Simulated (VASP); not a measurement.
# TiSe (Pm-3m) in VASP: a series of runs

TiSe is run at these levels: PBE+U; tasks: single point.

Everything below comes from runs of VASP 6.6.1. Logs are shortened: lines on timing, memory, paths and dates and some standing lists are left out, and cuts for length are marked.

**1. The cell of the first run**

Symmetry: Pm-3m, No. 221, cubic system. The conventional cell has a = 3.403 Å, b = 3.403 Å, c = 3.403 Å, α = 90.00°, β = 90.00°, γ = 90.00°. Ti (site symmetry m-3m) has 8 Se at 2.95 Å and 6 Ti at 3.40 Å within 3.9 Å. Se (site symmetry m-3m) has 8 Ti at 2.95 Å and 6 Se at 3.40 Å within 3.9 Å.

**2. Single point, PBE+U, collinear spin, ferromagnetic start**

Contents of INCAR:

```
SYSTEM = TiSe
  PREC = Accurate
  ENCUT = 500
  EDIFF = 1E-6
  ISMEAR = 0
  SIGMA = 0.05
  LREAL = .False.
  LASPH = .True.
  NELM = 200
  ALGO = Normal
  ISIF = 2
  LWAVE = .False.
  LCHARG = .False.
  ISPIN = 2
  MAGMOM = 2 0
  LORBIT = 11
  LMAXMIX = 4
  LDAU = .True.
  LDAUTYPE = 2
  LDAUL = 2 -1
  LDAUU = 7 0
  LDAUJ = 0 0
  LDAUPRINT = 1
  GGA = PE
  NBANDS = 20
  GGA_COMPAT = .False.
```

Contents of KPOINTS:

```
Automatic mesh
0
Gamma
  6 6 6
  0 0 0
```

Contents of POSCAR:

```
TiSe
1.0
    3.4034008100      0.0000000000      0.0000000000
    0.0000000000      3.4034008100      0.0000000000
    0.0000000000      0.0000000000      3.4034008100
Ti Se
1 1
Direct
    0.0000000000      0.0000000000      0.0000000000
    0.5000000000      0.5000000000      0.5000000000
```

Potentials or basis: VASP PAW PBE potentials, release 64 (Ti_sv, Se).

Started as:

```console
cat potpaw_PBE.64/Ti_sv/POTCAR potpaw_PBE.64/Se/POTCAR > POTCAR
mpirun -np 1 vasp_std > vasp.out
```

OUTCAR:

```text
SYSTEM = TiSe
   PREC = Accurate
   ENCUT = 500
   EDIFF = 1E-6
   ISMEAR = 0
   LREAL = .False.
   LASPH = .True.
   NELM = 200
   ISIF = 2
   ISPIN = 2
   LORBIT = 11
   GGA = PE

 ion  position               nearest neighbor table
   1  0.000  0.000  0.000-
   2  0.500  0.500  0.500-

  LATTYP: Found a simple cubic cell.
 ALAT       =     3.4034008100

  Lattice vectors:

 A1 = (   3.4034008100,   0.0000000000,   0.0000000000)
 A2 = (   0.0000000000,   3.4034008100,   0.0000000000)
 A3 = (   0.0000000000,   0.0000000000,   3.4034008100)

Analysis of symmetry for initial positions (statically):
=====================================================================
 Subroutine PRICEL returns:
 Original cell was already a primitive cell.

 Routine SETGRP: Setting up the symmetry group for a
 simple cubic supercell.

 Subroutine GETGRP returns: Found 48 space group operations
 (whereof 48 operations were pure point group operations)
 out of a pool of 48 trial point group operations.

The static configuration has the point symmetry O_h .

Analysis of symmetry for dynamics (positions and initial velocities):
=====================================================================
 Subroutine PRICEL returns:
 Original cell was already a primitive cell.

 Routine SETGRP: Setting up the symmetry group for a
 simple cubic supercell.

 Subroutine GETGRP returns: Found 48 space group operations
 (whereof 48 operations were pure point group operations)
 out of a pool of 48 trial point group operations.

The dynamic configuration has the point symmetry O_h .

Analysis of structural, dynamic, and magnetic symmetry:
=====================================================================
 Subroutine PRICEL returns:
 Original cell was already a primitive cell.

 Routine SETGRP: Setting up the symmetry group for a
 simple cubic supercell.

 Subroutine GETGRP returns: Found 48 space group operations
 (whereof 48 operations were pure point group operations)
 out of a pool of 48 trial point group operations.

The overall configuration has the point symmetry O_h .

 Subroutine INISYM returns: Found 48 space group operations
 (whereof 48 operations are pure point group operations),
 and found     1 'primitive' translations

----------------------------------------------------------------------------------------

                                     Primitive cell

  volume of cell :      39.4221

  direct lattice vectors                    reciprocal lattice vectors
     3.403400810  0.000000000  0.000000000     0.293823753  0.000000000  0.000000000
     0.000000000  3.403400810  0.000000000     0.000000000  0.293823753  0.000000000
     0.000000000  0.000000000  3.403400810     0.000000000  0.000000000  0.293823753

  length of vectors
     3.403400810  3.403400810  3.403400810     0.293823753  0.293823753  0.293823753

  position of ions in fractional coordinates (direct lattice)
     0.000000000  0.000000000  0.000000000
     0.500000000  0.500000000  0.500000000

  ion indices of the primitive-cell ions
   primitive index   ion index
                 1           1
                 2           2

----------------------------------------------------------------------------------------

 KPOINTS: Automatic mesh

Automatic generation of k-mesh.
 Grid dimensions read from file:
 generate k-points for:    6    6    6

 Generating k-lattice:

  Cartesian coordinates                     Fractional coordinates (reciprocal lattice)
     0.048970626  0.000000000  0.000000000     0.166666667  0.000000000  0.000000000
     0.000000000  0.048970626  0.000000000     0.000000000  0.166666667  0.000000000
     0.000000000  0.000000000  0.048970626     0.000000000  0.000000000  0.166666667

  Length of vectors
     0.048970626  0.048970626  0.048970626

  Shift w.r.t. Gamma in fractional coordinates (k-lattice)
     0.000000000  0.000000000  0.000000000

 Subroutine IBZKPT returns following result:
 ===========================================

 Found     20 irreducible k-points:

 Following reciprocal coordinates:
            Coordinates               Weight
  0.000000  0.000000  0.000000      1.000000
  0.166667  0.000000  0.000000      6.000000
  0.333333  0.000000  0.000000      6.000000
  0.500000  0.000000  0.000000      3.000000
  0.166667  0.166667  0.000000     12.000000
  0.333333  0.166667  0.000000     24.000000
[... 12 lines left out ...]
  0.500000  0.500000  0.333333      6.000000
  0.500000  0.500000  0.500000      1.000000
   k-points           NKPTS =     20   k-points in BZ     NKDIM =     20   number of bands    NBANDS=     20
   number of dos      NEDOS =    301   number of ions     NIONS =      2
   total plane-waves  NPLWV =  21952
   dimension x,y,z NGX =    28 NGY =   28 NGZ =   28
   dimension x,y,z NGXF=    56 NGYF=   56 NGZF=   56
   ions per type =               1   1
   NGX,Y,Z   is equivalent  to a cutoff of  13.68, 13.68, 13.68 a.u.
   NGXF,Y,Z  is equivalent  to a cutoff of  27.35, 27.35, 27.35 a.u.
 SYSTEM =  TiSe
   PREC   = accura    normal or accurate (medium, high low for compatibility)
   ISTART =      0    job   : 0-new  1-cont  2-samecut
   ICHARG =      2    charge: 1-file 2-atom 10-const
   ISPIN  =      2    spin polarized calculation?
   LNONCOLLINEAR =      F non collinear calculations
   LSORBIT =      F    spin-orbit coupling
   LASPH  =      T    aspherical Exc in radial PAW
   ENCUT  =  500.0 eV  36.75 Ry    6.06 a.u.   6.21  6.21  6.21*2*pi/ulx,y,z
   NELM   =    200;   NELMIN=  2; NELMDL= -5     # of ELM steps
   EDIFF  = 0.1E-05   stopping-criterion for ELM
   LREAL  =      F    real-space projection
   EDIFFG = 0.1E-04   stopping-criterion for IOM
   NSW    =      0    number of steps for IOM
   IBRION =     -1    ionic relax: 0-MD 1-quasi-New 2-CG
   NFREE  =      0    steps in history (QN), initial steepest desc. (CG)
   ISIF   =      2    stress and relaxation
   ISYM   =      2    0-nonsym 1-usesym 2-fastsym
   POTIM  = 0.5000    time-step for ionic-motion
   TEBEG  =    0.0;   TEEND  =   0.0 temperature during run
   PSTRESS=    0.0 pullay stress
   NELECT =      18.0000    total number of electrons
   NUPDOWN=      -1.0000    fix difference up-down
   EMIN   =  10.00;   EMAX   =-10.00  energy-range for DOS
   EFERMI =   0.00;   METHOD = LEGACY
   ISMEAR =     0;   SIGMA  =   0.05  broadening in eV -4-tet -1-fermi 0-gaus
   EFERMI_NEDOS =   21; number of points for ismear=-14 and -15
   IALGO  =     38    algorithm
   IMIX   =      4    mixing-type and parameters
     AMIX     =   0.40;   BMIX     =  1.00
     AMIX_MAG =   1.60;   BMIX_MAG =  1.00
  volume/ion in A,a.u.               =      19.71       133.02
  Fermi-wavevector in a.u.,A,eV,Ry     =   1.260625  2.382236 21.622042  1.589175
  Thomas-Fermi vector in A             =   2.394125
   LORBIT       =     11    0 simple, 1 ext, 2 COOP (PROOUT), +10 PAW based schemes
 LDA+U is selected, type is set to LDAUTYPE =  2
   angular momentum for each species LDAUL =     2   -1
   U (eV)           for each species LDAUU =   7.0  0.0
   J (eV)           for each species LDAUJ =   0.0  0.0
   GGA     = PE    functional components
   LHFCALC =     F    Hartree Fock is set to
   AEXX    =    0.0000 exact exchange contribution
   IVDW    =     0    specifies the selected vdW correction
   LEPSILON=     F    determine dielectric tensor
   LRPA    =     F    only Hartree local field effects (RPA)
 spin polarized calculation
 Gauss-broadening in eV      SIGMA  =   0.05
  energy-cutoff  :      500.00
  volume of cell :       39.42
 maximum number of plane-waves:      1024
 NGX is ok and might be reduce to    28
   NGX = 13   NGY = 13   NGZ = 13

atom =   1  type =  1  l = 2

 onsite density matrix

spin component  1

  0.0479 -0.0000 -0.0000  0.0000  0.0000
 -0.0000  0.0479 -0.0000  0.0000  0.0000
 -0.0000 -0.0000  0.8407 -0.0000 -0.0000
  0.0000  0.0000 -0.0000  0.0479 -0.0000
  0.0000  0.0000 -0.0000 -0.0000  0.8407

spin component  2

  0.0364  0.0000  0.0000  0.0000 -0.0000
  0.0000  0.0364 -0.0000  0.0000  0.0000
  0.0000 -0.0000  0.0064  0.0000 -0.0000
  0.0000  0.0000  0.0000  0.0364 -0.0000
 -0.0000  0.0000 -0.0000 -0.0000  0.0064

 occupancies and eigenvectors

  o =  0.0064  v =  0.0000  0.0000  0.0000  0.0000  0.0000 -0.0000  0.0000  0.0377  0.0000  0.9993      0.0000  0.0000  0.0000  0.0000  0.0000  0.0000  0.0000  0.0000  0.0000  0.0000
  o =  0.0064  v =  0.0000  0.0000  0.0000  0.0000  0.0000  0.0000 -0.0000 -0.9993 -0.0000  0.0377      0.0000  0.0000  0.0000  0.0000  0.0000  0.0000  0.0000  0.0000  0.0000  0.0000
  o =  0.0364  v =  0.0000  0.0000  0.0000  0.0000  0.0000 -0.9999  0.0020 -0.0000  0.0140 -0.0000      0.0000  0.0000  0.0000  0.0000  0.0000  0.0000  0.0000  0.0000  0.0000  0.0000
  o =  0.0364  v =  0.0000  0.0000  0.0000  0.0000  0.0000  0.0053 -0.8641  0.0000  0.5032 -0.0000      0.0000  0.0000  0.0000  0.0000  0.0000  0.0000  0.0000  0.0000  0.0000  0.0000
  o =  0.0364  v =  0.0000  0.0000  0.0000  0.0000  0.0000  0.0131  0.5032 -0.0000  0.8641 -0.0000      0.0000  0.0000  0.0000  0.0000  0.0000  0.0000  0.0000  0.0000  0.0000  0.0000
  o =  0.0479  v =  1.0000  0.0000  0.0000  0.0000  0.0000  0.0000  0.0000  0.0000  0.0000  0.0000      0.0000  0.0000  0.0000  0.0000  0.0000  0.0000  0.0000  0.0000  0.0000  0.0000
  o =  0.0479  v =  0.0000  0.7909  0.0000  0.6119  0.0000  0.0000  0.0000  0.0000  0.0000  0.0000      0.0000  0.0000  0.0000  0.0000  0.0000  0.0000  0.0000  0.0000  0.0000  0.0000
  o =  0.0479  v =  0.0000  0.6119 -0.0000 -0.7909  0.0000  0.0000  0.0000  0.0000  0.0000  0.0000      0.0000  0.0000  0.0000  0.0000  0.0000  0.0000  0.0000  0.0000  0.0000  0.0000
  o =  0.8407  v =  0.0000  0.0000 -0.1661  0.0000 -0.9861  0.0000  0.0000  0.0000  0.0000  0.0000      0.0000  0.0000  0.0000  0.0000  0.0000  0.0000  0.0000  0.0000  0.0000  0.0000
  o =  0.8407  v =  0.0000 -0.0000 -0.9861  0.0000  0.1661  0.0000  0.0000  0.0000  0.0000  0.0000      0.0000  0.0000  0.0000  0.0000  0.0000  0.0000  0.0000  0.0000  0.0000  0.0000

 number of electron      18.0000011 magnetization       1.9995184

 Free energy of the ion-electron system (eV)
  ---------------------------------------------------
  ext. energy  EPLUGINS =         0.00000000
  ---------------------------------------------------
  free energy    TOTEN  =        -9.61812921 eV

  energy without entropy =       -9.61807639  energy(sigma->0) =       -9.61810280

 E-fermi :   7.3360     XC(G=0): -10.5853

 val. band max:        7.2650091925   @ k =   0.5000   0.5000   0.0000
 cond. band min:       7.4068519161   @ k =   0.5000   0.5000   0.0000
 fundamental gap:      0.1418427236
 Fermi energy:         7.3360070111

 spin component 1

 k-point     1 :       0.0000    0.0000    0.0000
  band No.  band energies     occupation
      1     -50.7786      1.00000
      2     -27.0418      1.00000
      3     -27.0417      1.00000
      4     -27.0416      1.00000
      5      -7.2136      1.00000
      6       3.3956      1.00000
[... 12 lines left out ...]
     19      21.1566      0.00000
     20      23.2024      0.00000
[... 415 lines left out ...]
 k-point    20 :       0.5000    0.5000    0.5000
  band No.  band energies     occupation
      1     -50.7615      1.00000
      2     -27.1028      1.00000
      3     -27.1027      1.00000
      4     -27.1026      1.00000
      5      -4.5521      1.00000
      6       2.5503      1.00000
[... 12 lines left out ...]
     19      26.1740      0.00000
     20      26.1740      0.00000
 Fermi energy:         7.3360070111

 spin component 2

 k-point     1 :       0.0000    0.0000    0.0000
  band No.  band energies     occupation
      1     -49.1602      1.00000
      2     -25.4278      1.00000
      3     -25.4278      1.00000
      4     -25.4278      1.00000
      5      -7.1659      1.00000
      6       5.8716      1.00000
[... 12 lines left out ...]
     19      21.7574      0.00000
     20      23.3441      0.00000
[... 415 lines left out ...]
 k-point    20 :       0.5000    0.5000    0.5000
  band No.  band energies     occupation
      1     -49.1432      1.00000
      2     -25.4861      1.00000
      3     -25.4861      1.00000
      4     -25.4861      1.00000
      5      -4.5996      1.00000
      6       2.6375      1.00000
[... 12 lines left out ...]
     19      26.3138      0.00000
     20      26.3138      0.00000

------------------------ aborting loop because EDIFF is reached ----------------------------------------

  FORCE on cell =-STRESS in cart. coord.  units (eV):
  Direction    XX          YY          ZZ          XY          YZ          ZX
  --------------------------------------------------------------------------------------
  -------------------------------------------------------------------------------------
  Total        1.5890000      1.5890000      1.5890000     -0.0000000     -0.0000000      0.0000000
  in kB       64.5795755     64.5795755     64.5795755     -0.0000000     -0.0000000      0.0000000
  external PRESSURE =      64.5795755 kB  Pullay stress =       0.0000000 kB

 VOLUME and BASIS-vectors are now :
 -----------------------------------------------------------------------------
  energy-cutoff  :      500.00
  volume of cell :       39.42
      direct lattice vectors                 reciprocal lattice vectors
     3.403400810  0.000000000  0.000000000     0.293823753  0.000000000  0.000000000
     0.000000000  3.403400810  0.000000000     0.000000000  0.293823753  0.000000000
     0.000000000  0.000000000  3.403400810     0.000000000  0.000000000  0.293823753

 POSITION                                       TOTAL-FORCE (eV/Angst)
 -----------------------------------------------------------------------------------
      0.00000      0.00000      0.00000         0.000000      0.000000      0.000000
      1.70170      1.70170      1.70170         0.000000      0.000000      0.000000
 -----------------------------------------------------------------------------------
    total drift:                               -0.000000      0.000000     -0.000000

  FREE ENERGIE OF THE ION-ELECTRON SYSTEM (eV)
  ---------------------------------------------------
  free  energy   TOTEN  =        -9.6181292149 eV

  energy  without entropy=       -9.6180763942  energy(sigma->0) =       -9.61810280

 total charge

# of ion       s       p       d       tot
------------------------------------------
    1        2.107   6.035   1.932  10.074
    2        1.447   2.482   0.022   3.951
--------------------------------------------------
tot          3.554   8.517   1.954  14.026

 magnetization (x)

# of ion       s       p       d       tot
------------------------------------------
    1        0.016   0.014   1.693   1.723
    2        0.000  -0.033   0.005  -0.028
--------------------------------------------------
tot          0.016  -0.019   1.698   1.695
```

It took 42 s on 1 thread of Intel Xeon Platinum 8488C (Sapphire Rapids), shared host; peak memory 0.18 GiB.

What came out:

| Item | Value |
| --- | --- |
| Free energy | -9.6181 eV |
| Pressure | 6.5 GPa |
| Band gap on the k mesh | 0.14 eV, direct |
| Net moment | 2.00 μB per cell |
| Site moments | Ti +1.72; Se -0.03 μB |
| Valence electrons inside the program's atomic spheres | Ti 10.07; Se 3.95 |

Eigenvalues of the final occupation matrices:
| site | spin | trace | eigenvalues |
| --- | --- | --- | --- |
| site 1 d | 1 | 1.83 | 0.05 0.05 0.05 0.84 0.84 |
| site 1 d | 2 | 0.12 | 0.01 0.01 0.04 0.04 0.04 |

A k mesh can miss the band edges. The state reached can hang on the start; a lower one may exist.

**3. Single point, PBE+U, collinear spin, ferrimagnetic start**

Contents of INCAR:

```
SYSTEM = TiSe
PREC     = Accurate       ! precision mode
ENCUT    = 500            ! plane-wave cutoff, eV
EDIFF    = 1E-6           ! SCF threshold, eV
ISMEAR   = 0              ! smearing method
SIGMA    = 0.05           ! smearing width, eV
LREAL    = .False.        ! projectors in reciprocal space
LASPH    = .True.         ! aspherical terms in the spheres
NELM     = 200            ! most SCF steps
ALGO     = Normal         ! electronic algorithm
ISIF     = 2              ! what is computed and relaxed
LWAVE    = .False.        ! write WAVECAR
LCHARG   = .True.         ! write CHGCAR
ISPIN    = 2              ! spin polarisation
MAGMOM   = 1.92 -0.04     ! initial moments
LORBIT   = 11             ! projections on sites
LMAXMIX  = 4              ! l up to which the mixer works
LDAU     = .True.         ! DFT+U
LDAUTYPE = 2            
LDAUL    = 2 -1           ! shell
LDAUU    = 7 0            ! U, eV
LDAUJ    = 0 0          
LDAUPRINT= 1            
GGA      = PE             ! functional
LELF     = .True.         ! ELF
LVHAR    = .True.       
NBANDS   = 20             ! bands
GGA_COMPAT= .False.
```

Contents of KPOINTS:

```
regular mesh
0
Gamma
  6 6 6
  0 0 0
```

POSCAR is that of step 2.

Potentials or basis: VASP PAW PBE potentials, release 64 (Ti_sv, Se).

Started as:

```console
cat potpaw_PBE.64/Ti_sv/POTCAR potpaw_PBE.64/Se/POTCAR > POTCAR
mpirun -np 1 vasp_std > vasp.out
```

Wall time 38 s (1 thread of Intel Xeon Platinum 8488C (Sapphire Rapids), shared host); peak memory 0.18 GiB.

Results (log left out):

```yaml
Free_energy: -9.6181 eV
Pressure: 6.5 GPa
Band_gap_on_the_k_mesh: 0.14 eV, direct
Net_moment: 2.00 μB per cell
Site_moments: Ti +1.72; Se -0.03 μB
Valence_electrons_inside_the_program's_atomic_spheres: Ti 10.07; Se 3.95
```

Levels at points of the mesh, in eV from the valence-band top:
Spin up:
```tsv
k point	band 6	band 7	band 8	band 9	band 10	band 11	band 12	band 13	band 14	band 15
(0.00, 0.00, 0.00)	-3.87	-3.87	-1.41	-1.41	-1.41	1.10	3.58	3.59	3.59	6.65
(0.50, 0.00, 0.00)	-7.05	-3.54	-1.51	-1.43	-1.43	3.79	3.79	4.81	4.81	6.17
(0.50, 0.50, 0.00)	-5.09	-5.09	-3.60	-1.63	0.00	1.74	2.45	2.45	2.60	8.41
(0.50, 0.50, 0.50)	-4.71	-4.71	-4.71	-1.60	-1.60	1.91	1.91	1.91	5.21	5.21
```
Spin down:
```tsv
k point	band 6	band 7	band 8	band 9	band 10	band 11
(0.00, 0.00, 0.00)	-1.39	-1.39	-1.39	1.51	1.51	2.05
(0.50, 0.00, 0.00)	-6.49	-1.32	-1.32	2.94	4.57	4.72
(0.50, 0.50, 0.00)	-4.96	-4.96	-0.05	0.14	3.22	3.22
(0.50, 0.50, 0.50)	-4.63	-4.63	-4.63	2.70	2.70	2.70
```

Eigenvalues of the final occupation matrices:
| site | spin | trace | eigenvalues |
| --- | --- | --- | --- |
| site 1 d | 1 | 1.82 | 0.05 0.05 0.05 0.84 0.84 |
| site 1 d | 2 | 0.12 | 0.01 0.01 0.04 0.04 0.04 |

A k mesh can miss the band edges. The state reached can hang on the start; a lower one may exist.
